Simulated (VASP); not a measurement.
Here is a VASP 6.6.1 calculation.

Contents of INCAR:

```
  PREC = Accurate
  ENCUT = 520
  EDIFF = 1E-6
  ISMEAR = 0
  SIGMA = 0.2
  LREAL = False
  LASPH = True
  NELM = 100
  ALGO = Normal
  ISIF = 2
  LWAVE = False
  LCHARG = False
  GGA = PE
  NBANDS = 52
```

Contents of KPOINTS:

```
Automatic mesh
0
Gamma
  4 4 4
```

File POSCAR:

```
NaAu7
1.0
    0.0000000000      4.1698213534      4.1698213534
    4.1698213534      0.0000000000      4.1698213534
    4.1698213534      4.1698213534      0.0000000000
Na Au
1 7
Direct
    0.0000000000      0.0000000000      1.0000000000
    0.5000000000      0.5000000000      0.5000000000
    1.0000000000      0.5000000000      0.0000000000
    0.5000000000      1.0000000000      0.0000000000
    1.0000000000      0.5000000000      0.5000000000
    0.5000000000      1.0000000000      0.5000000000
    1.0000000000      0.0000000000      0.5000000000
    0.5000000000      0.5000000000      0.0000000000
```

Potentials or basis: VASP PAW PBE potentials, release 64 (Na_pv, Au).

Run with:

```bash
$ cat potpaw_PBE.64/Na_pv/POTCAR potpaw_PBE.64/Au/POTCAR > POTCAR
$ mpirun -np 1 vasp_std > vasp.out
```

Predict the pressure.

0.5 GPa.

Predict the band gap on the k mesh.

zero (bands 42 and 43 overlap by 0.89 eV).

Caveat: spin-orbit coupling is left out, which moves the levels of the heavy elements.

Timing: the PBE single point behind this (8 atoms in its input) took 40 s of wall time on one MPI rank of AMD EPYC 9R45 (Zen 5). The host was shared, so the time is rough.
